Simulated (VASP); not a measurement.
# Li3H2 (C2/m) in VASP: a series of runs

The runs below take Li3H2 through relaxation of cell and atoms, with PBE.

All numbers are computed with VASP 6.6.1; they aren't measurements. Logs are shortened: lines on timing, memory, paths and dates and some standing lists are left out, and cuts for length are marked.

## (1) The cell of the first run

The structure is monoclinic, space group C2/m (No. 12). Conventional cell: a = 10.594 Å, b = 2.906 Å, c = 7.651 Å, α = 90.00°, β = 104.97°, γ = 90.00°. Li (site symmetry m) has 7 H at 2.24 to 2.41 Å and 8 Li at 2.76 to 2.91 Å within 3.0 Å. Within 3.0 Å of Li (site symmetry m) lie 3 H at 2.21 Å and 10 Li at 2.82 to 2.94 Å. Li (site symmetry m) has 5 H at 2.22 to 3.08 Å and 10 Li at 2.76 to 3.01 Å within 3.1 Å. H (site symmetry m) has 4 H at 2.13 to 2.91 Å and 7 Li at 2.21 to 2.32 Å within 3.0 Å. H (site symmetry m) has 3 H at 2.14 to 2.91 Å and 8 Li at 2.21 to 3.08 Å within 3.1 Å.

The cell was generated, and may not be a known phase.

## (2) Relaxation of cell and atoms, PBE

INCAR reads:

```
SYSTEM = Li3H2
  PREC = Accurate
  ENCUT = 1230
  EDIFF = 1E-7
  ISMEAR = 0
  SIGMA = 0.2
  LREAL = .False.
  LASPH = .True.
  NELM = 120
  ALGO = Normal
  ISIF = 3
  LWAVE = .False.
  LCHARG = .False.
  GGA = PE
  IBRION = 2
  NSW = 36
  EDIFFG = -0.08
  GGA_COMPAT = .False.
  NELMIN = 4
```

KPOINTS reads:

```
regular mesh
0
Gamma
  6 6 2
  0 0 0
```

POSCAR reads:

```
Li3H2
1.0
    5.2967726500     -1.4530664600      0.0000000000
    5.2967726500      1.4530664600      0.0000000000
   -1.9766592300      0.0000000000      7.3913081200
Li H
6 4
Direct
    0.8686732600      0.8686732600      0.5021621300
    0.1313267400      0.1313267400      0.4978378700
    0.5972248900      0.5972248900      0.1738100600
    0.4027751100      0.4027751100      0.8261899400
    0.8554603500      0.8554603500      0.1371372300
    0.1445396500      0.1445396500      0.8628627700
    0.4658196000      0.4658196000      0.3561671900
    0.5341804000      0.5341804000      0.6438328100
    0.2563703100      0.2563703100      0.2762163800
    0.7436296900      0.7436296900      0.7237836200
```

Potentials or basis: VASP PAW PBE potentials, release 64 (Li_sv, H_h).

Command:

```bash
> cat potpaw_PBE.64/Li_sv/POTCAR potpaw_PBE.64/H_h/POTCAR > POTCAR
> mpirun -np 1 vasp_std > vasp.out
```

OUTCAR:

```text
SYSTEM = Li3H2
   PREC = Accurate
   ENCUT = 1230
   EDIFF = 1E-7
   ISMEAR = 0
   LREAL = .False.
   LASPH = .True.
   NELM = 120
   ISIF = 3
   GGA = PE
   IBRION = 2
   NSW = 36
   EDIFFG = -0.08
   NELMIN = 4

 ion  position               nearest neighbor table
   1  0.869  0.869  0.502-
   2  0.131  0.131  0.498-
   3  0.597  0.597  0.174-
   4  0.403  0.403  0.826-
   5  0.855  0.855  0.137-
   6  0.145  0.145  0.863-
   7  0.466  0.466  0.356-
   8  0.534  0.534  0.644-
   9  0.256  0.256  0.276-
  10  0.744  0.744  0.724-

  LATTYP: Found a base centered monoclinic cell.
 ALAT       =    10.5935453000
 B/A-ratio  =     0.2743305322
 C/A-ratio  =     0.7222372811
 COS(beta)  =    -0.2583512542

  Lattice vectors:

 A1 = (   5.2967726500,  -1.4530664600,   0.0000000000)
 A2 = (   5.2967726500,   1.4530664600,   0.0000000000)
 A3 = (  -1.9766592300,   0.0000000000,   7.3913081200)

Analysis of symmetry for initial positions (statically):
=====================================================================
 Subroutine PRICEL returns:
 Original cell was already a primitive cell.

 Routine SETGRP: Setting up the symmetry group for a
 base centered monoclinic supercell.

 Subroutine GETGRP returns: Found  4 space group operations
 (whereof  4 operations were pure point group operations)
 out of a pool of  4 trial point group operations.

The static configuration has the point symmetry C_2h.

Analysis of symmetry for dynamics (positions and initial velocities):
=====================================================================
 Subroutine PRICEL returns:
 Original cell was already a primitive cell.

 Routine SETGRP: Setting up the symmetry group for a
 base centered monoclinic supercell.

 Subroutine GETGRP returns: Found  4 space group operations
 (whereof  4 operations were pure point group operations)
 out of a pool of  4 trial point group operations.

The dynamic configuration has the point symmetry C_2h.

 Subroutine INISYM returns: Found  4 space group operations
 (whereof  4 operations are pure point group operations),
 and found     1 'primitive' translations

----------------------------------------------------------------------------------------

                                     Primitive cell

  volume of cell :     113.7753

  direct lattice vectors                    reciprocal lattice vectors
     5.296772650 -1.453066460  0.000000000     0.094397104 -0.344099884  0.025244639
     5.296772650  1.453066460  0.000000000     0.094397104  0.344099884  0.025244639
    -1.976659230  0.000000000  7.391308120     0.000000000  0.000000000  0.135294049

  length of vectors
     5.492467810  5.492467810  7.651053355     0.357704955  0.357704955  0.135294049

  position of ions in fractional coordinates (direct lattice)
     0.868673260  0.868673260  0.502162130
     0.131326740  0.131326740  0.497837870
     0.597224890  0.597224890  0.173810060
     0.402775110  0.402775110  0.826189940
     0.855460350  0.855460350  0.137137230
     0.144539650  0.144539650  0.862862770
     0.465819600  0.465819600  0.356167190
     0.534180400  0.534180400  0.643832810
     0.256370310  0.256370310  0.276216380
     0.743629690  0.743629690  0.723783620

  ion indices of the primitive-cell ions
   primitive index   ion index
                 1           1
                 2           2
                 3           3
                 4           4
                 5           5
                 6           6
                 7           7
                 8           8
                 9           9
                10          10

----------------------------------------------------------------------------------------

 KPOINTS: regular mesh

Automatic generation of k-mesh.
 Grid dimensions read from file:
 generate k-points for:    6    6    2

 Generating k-lattice:

  Cartesian coordinates                     Fractional coordinates (reciprocal lattice)
     0.015732851 -0.057349981  0.004207440     0.166666667  0.000000000 -0.000000000
     0.015732851  0.057349981  0.004207440     0.000000000  0.166666667 -0.000000000
     0.000000000  0.000000000  0.067647024     0.000000000  0.000000000  0.500000000

  Length of vectors
     0.059617493  0.059617493  0.067647024

  Shift w.r.t. Gamma in fractional coordinates (k-lattice)
     0.000000000  0.000000000  0.000000000

 Subroutine IBZKPT returns following result:
 ===========================================

 Found     26 irreducible k-points:

 Following reciprocal coordinates:
            Coordinates               Weight
  0.000000  0.000000  0.000000      1.000000
  0.166667  0.000000 -0.000000      4.000000
  0.333333 -0.000000  0.000000      4.000000
  0.500000  0.000000  0.000000      2.000000
  0.166667  0.166667 -0.000000      2.000000
  0.333333  0.166667 -0.000000      4.000000
[... 16 lines left out ...]
  0.333333  0.333333  0.500000      2.000000
  0.500000  0.333333  0.500000      4.000000
 [... further k-points ...]
   k-points           NKPTS =     26   k-points in BZ     NKDIM =     26   number of bands    NBANDS=     17
   number of dos      NEDOS =    301   number of ions     NIONS =     10
   total plane-waves  NPLWV = 368640
   dimension x,y,z NGX =    64 NGY =   64 NGZ =   90
   dimension x,y,z NGXF=   128 NGYF=  128 NGZF=  180
   ions per type =               6   4
   NGX,Y,Z   is equivalent  to a cutoff of  19.37, 19.37, 19.56 a.u.
   NGXF,Y,Z  is equivalent  to a cutoff of  38.74, 38.74, 39.11 a.u.
 SYSTEM =  Li3H2
   PREC   = accura    normal or accurate (medium, high low for compatibility)
   ISTART =      0    job   : 0-new  1-cont  2-samecut
   ICHARG =      2    charge: 1-file 2-atom 10-const
   ISPIN  =      1    spin polarized calculation?
   LNONCOLLINEAR =      F non collinear calculations
   LSORBIT =      F    spin-orbit coupling
   LASPH  =      T    aspherical Exc in radial PAW
   ENCUT  = 1230.0 eV  90.40 Ry    9.51 a.u.  15.71 15.71 21.88*2*pi/ulx,y,z
   NELM   =    120;   NELMIN=  4; NELMDL= -5     # of ELM steps
   EDIFF  = 0.1E-06   stopping-criterion for ELM
   LREAL  =      F    real-space projection
   EDIFFG = -.8E-01   stopping-criterion for IOM
   NSW    =     36    number of steps for IOM
   IBRION =      2    ionic relax: 0-MD 1-quasi-New 2-CG
   NFREE  =      1    steps in history (QN), initial steepest desc. (CG)
   ISIF   =      3    stress and relaxation
   ISYM   =      2    0-nonsym 1-usesym 2-fastsym
   POTIM  = 0.5000    time-step for ionic-motion
   TEBEG  =    0.0;   TEEND  =   0.0 temperature during run
   PSTRESS=    0.0 pullay stress
   NELECT =      22.0000    total number of electrons
   NUPDOWN=      -1.0000    fix difference up-down
   EMIN   =  10.00;   EMAX   =-10.00  energy-range for DOS
   EFERMI =   0.00;   METHOD = LEGACY
   ISMEAR =     0;   SIGMA  =   0.20  broadening in eV -4-tet -1-fermi 0-gaus
   EFERMI_NEDOS =   21; number of points for ismear=-14 and -15
   IALGO  =     38    algorithm
   IMIX   =      4    mixing-type and parameters
     AMIX     =   0.40;   BMIX     =  1.00
     AMIX_MAG =   1.60;   BMIX_MAG =  1.00
  volume/ion in A,a.u.               =      11.38        76.78
  Fermi-wavevector in a.u.,A,eV,Ry     =   0.946672  1.788951 12.193385  0.896189
  Thomas-Fermi vector in A             =   2.074693
   LORBIT       =      0    0 simple, 1 ext, 2 COOP (PROOUT), +10 PAW based schemes
   GGA     = PE    functional components
   LHFCALC =     F    Hartree Fock is set to
   AEXX    =    0.0000 exact exchange contribution
   IVDW    =     0    specifies the selected vdW correction
   LEPSILON=     F    determine dielectric tensor
   LRPA    =     F    only Hartree local field effects (RPA)
 conjugate gradient relaxation of ions
 non-spin polarized calculation
 Gauss-broadening in eV      SIGMA  =   0.20
  energy-cutoff  :     1230.00
  volume of cell :      113.78
 maximum number of plane-waves:     11173
   NGX = 31   NGY = 31   NGZ = 43

--------------------------------------- Ionic step        1  -------------------------------------------

 number of electron      21.9999998 magnetization

 Free energy of the ion-electron system (eV)
  ---------------------------------------------------
  ext. energy  EPLUGINS =         0.00000000
  ---------------------------------------------------
  free energy    TOTEN  =       -25.70366949 eV

  energy without entropy =      -25.67982309  energy(sigma->0) =      -25.69174629

------------------------ aborting loop because EDIFF is reached ----------------------------------------

  FORCE on cell =-STRESS in cart. coord.  units (eV):
  Direction    XX          YY          ZZ          XY          YZ          ZX
  --------------------------------------------------------------------------------------
  -------------------------------------------------------------------------------------
  Total       -2.6645480     -4.0042284      0.4624005      0.0000000      0.0000000      0.1082625
  in kB      -37.5220031    -56.3873015      6.5114961      0.0000000      0.0000000      1.5245456
  external PRESSURE =     -29.1326028 kB  Pullay stress =       0.0000000 kB
[... 113 lines left out ...]
  FREE ENERGIE OF THE ION-ELECTRON SYSTEM (eV)
  ---------------------------------------------------
  free  energy   TOTEN  =       -26.7580496656 eV

  energy  without entropy=      -26.7383705672  energy(sigma->0) =      -26.74821012

 E-fermi :   2.3546     XC(G=0):  -8.1408

 val. band max:        2.3475287892   @ k =   0.0000   0.0000   0.0000
 cond. band min:       2.3575144152   @ k =   0.1667   0.1667   0.5000
 fundamental gap:      0.0099856260
 Fermi energy:         2.3546372312

 k-point     1 :       0.0000    0.0000    0.0000
  band No.  band energies     occupation
      1     -45.1517      2.00000
      2     -45.1170      2.00000
      3     -44.7680      2.00000
      4     -44.7632      2.00000
      5     -44.2401      2.00000
      6     -44.2358      2.00000
[... 9 lines left out ...]
     16       6.2088      0.00000
     17       6.6095      0.00000
[... 443 lines left out ...]
      1     -45.1342      2.00000
      2     -45.1208      2.00000
      3     -44.7604      2.00000
      4     -44.7565      2.00000
      5     -44.2338      2.00000
      6     -44.2292      2.00000
[... 9 lines left out ...]
     16       7.3680      0.00000
     17       8.0084      0.00000

 [... further k-points ...]

[... ionic steps 4 to 14 ...]

--------------------------------------- Ionic step       15  -------------------------------------------

 number of electron      21.9999999 magnetization

------------------------ aborting loop because EDIFF is reached ----------------------------------------

  FORCE on cell =-STRESS in cart. coord.  units (eV):
  Direction    XX          YY          ZZ          XY          YZ          ZX
  --------------------------------------------------------------------------------------
  -------------------------------------------------------------------------------------
  Total       -0.2107263     -0.0608248     -0.3012415      0.0000000      0.0000000      0.1196812
  in kB       -2.9981243     -0.8653893     -4.2859364      0.0000000      0.0000000      1.7027727
  external PRESSURE =      -2.7164833 kB  Pullay stress =       0.0000000 kB
[... 73 lines left out ...]
  energy  without entropy=      -27.4814677828  energy(sigma->0) =      -27.49649621

--------------------------------------- Ionic step       17  -------------------------------------------

 number of electron      22.0000001 magnetization

 Free energy of the ion-electron system (eV)
  ---------------------------------------------------
  ext. energy  EPLUGINS =         0.00000000
  ---------------------------------------------------
  free energy    TOTEN  =       -27.52756478 eV

  energy without entropy =      -27.49615814  energy(sigma->0) =      -27.51186146

 E-fermi :   1.4212     XC(G=0):  -7.7099

 val. band max:        1.3569210466   @ k =   0.1667   0.0000  -0.0000
 cond. band min:       1.5218646225   @ k =   0.3333   0.1667  -0.0000
 fundamental gap:      0.1649435759
 Fermi energy:         1.4211573558

 k-point     1 :       0.0000    0.0000    0.0000
  band No.  band energies     occupation
      1     -45.2495      2.00000
      2     -45.2455      2.00000
      3     -45.0409      2.00000
      4     -45.0163      2.00000
      5     -45.0100      2.00000
      6     -45.0076      2.00000
[... 9 lines left out ...]
     16       5.9886      0.00000
     17       6.5188      0.00000
[... 443 lines left out ...]
      1     -45.2426      2.00000
      2     -45.2393      2.00000
      3     -45.0314      2.00000
      4     -45.0099      2.00000
      5     -45.0064      2.00000
      6     -45.0012      2.00000
[... 9 lines left out ...]
     16       6.8252      0.00000
     17       7.2487      0.00000

 [... further k-points ...]

------------------------ aborting loop because EDIFF is reached ----------------------------------------

  FORCE on cell =-STRESS in cart. coord.  units (eV):
  Direction    XX          YY          ZZ          XY          YZ          ZX
  --------------------------------------------------------------------------------------
  -------------------------------------------------------------------------------------
  Total        0.0110327      0.0898271      0.1322159      0.0000000      0.0000000      0.1758318
  in kB        0.1583488      1.2892655      1.8976603      0.0000000      0.0000000      2.5236685
  external PRESSURE =       1.1150915 kB  Pullay stress =       0.0000000 kB
[... 25 lines left out ...]
  FREE ENERGIE OF THE ION-ELECTRON SYSTEM (eV)
  ---------------------------------------------------
  free  energy   TOTEN  =       -27.5275647818 eV

  energy  without entropy=      -27.4961581401  energy(sigma->0) =      -27.51186146

 reached required accuracy - stopping structural energy minimisation
```

It took 39 min on 1 thread of Intel Xeon 6975P-C (Granite Rapids), shared host; peak memory 0.87 GiB.

What came out:

```yaml
Free_energy: -27.5276 eV
Relaxed_volume: 11.16 Å³/atom
Relaxed_cell: a = 5.793 Å, b = 5.793 Å, c = 8.715 Å, α = 121.03°, β = 121.03°, γ = 26.74°
Space_group_after_relaxing_to_0.1_Å: C2/m (No. 12)
Energy_gained_by_relaxing: 182.4 meV/atom
Ionic_steps: 17
Pressure_after_relaxing: 0.1 GPa
Largest_force_after_relaxing: 0.078 eV/Å
Band_gap_on_the_k_mesh: zero (bands 11 and 12 overlap by 2.83 eV)
```

Forces on the atoms (eV/Å):
```
Li  -0.042  0.000  0.037
Li   0.042  0.000 -0.037
Li   0.023  0.000  0.003
Li  -0.023  0.000 -0.003
Li   0.067  0.000 -0.041
Li  -0.067  0.000  0.041
H   -0.001  0.000 -0.027
H    0.001  0.000  0.027
H   -0.026  0.000  0.012
H    0.026  0.000 -0.012
```

Step by step:
```tsv
step	energy change (eV)	largest force (eV/Å)	pressure (GPa)	volume (Å³)
1	0.0000	1.1224	-2.91	113.78
2	-0.3602	1.0112	-2.47	110.39
3	-1.0544	0.5230	-0.33	100.47
4	0.3420	1.5922	10.14	81.78
5	-1.0975	0.4884	0.63	97.44
6	-1.1041	0.4533	1.26	95.75
7	-1.2197	0.4079	0.96	96.50
8	-1.3097	0.4400	0.57	97.95
9	-1.4375	0.3090	0.08	99.80
10	-1.5576	0.4107	-0.38	103.77
11	-1.6856	0.2249	0.18	104.18
12	-1.7107	0.1945	0.78	104.36
13	-1.7653	0.1146	0.24	107.67
14	-1.7800	0.1623	-0.16	111.20
15	-1.8063	0.1155	-0.27	112.61
16	-1.8079	0.1126	-0.29	113.01
17	-1.8239	0.0784	0.11	111.63
```

Final structure:
```
Li H
1.0
     5.56769   -1.33968   -0.87683
     5.56769    1.33968   -0.87683
    -3.41124    0.00000    8.02011
Li H
6 4
Direct
  0.86574 0.86574 0.51881
  0.13426 0.13426 0.48119
  0.62609 0.62609 0.19471
  0.37391 0.37391 0.80529
  0.88224 0.88224 0.17147
  0.11776 0.11776 0.82853
  0.51044 0.51044 0.30983
  0.48956 0.48956 0.69017
  0.24135 0.24135 0.35260
  0.75865 0.75865 0.64740
```

Levels at points of the mesh, in eV from the Fermi level:
```
           k point  band 8  band 9  band 10  band 11  band 12  band 13  band 14  band 15
(0.00, 0.00, 0.00)   -5.75   -4.55    -4.06    -2.21    -0.65     0.92     2.45     2.88
(0.50, 0.00, 0.00)   -3.87   -3.18    -2.74     1.67     1.88     2.29     2.72     2.98
(0.50, 0.50, 0.00)   -5.85   -4.98    -4.92    -1.14    -1.13     2.42     2.53     3.54
(0.00, 0.00, 0.50)   -5.90   -4.56    -4.00    -1.93    -0.70     0.66     2.27     3.29
(0.50, 0.00, 0.50)   -3.85   -3.15    -2.79     1.34     2.14     2.61     2.95     2.96
(0.50, 0.50, 0.50)   -5.82   -4.93    -4.89    -1.34    -1.16     1.84     2.35     5.37
```

Caveat: the k points lie up to 0.41 Å⁻¹ apart in the final cell, too coarse for converged energies and pressures of a metal; the relaxation stopped at a loose force limit of 0.08 eV/Å, so its end isn't a converged minimum.

(Part 1 of 2 ends here.)

The gap in the log of VASP goes by the Fermi energy; the results here count the filled bands.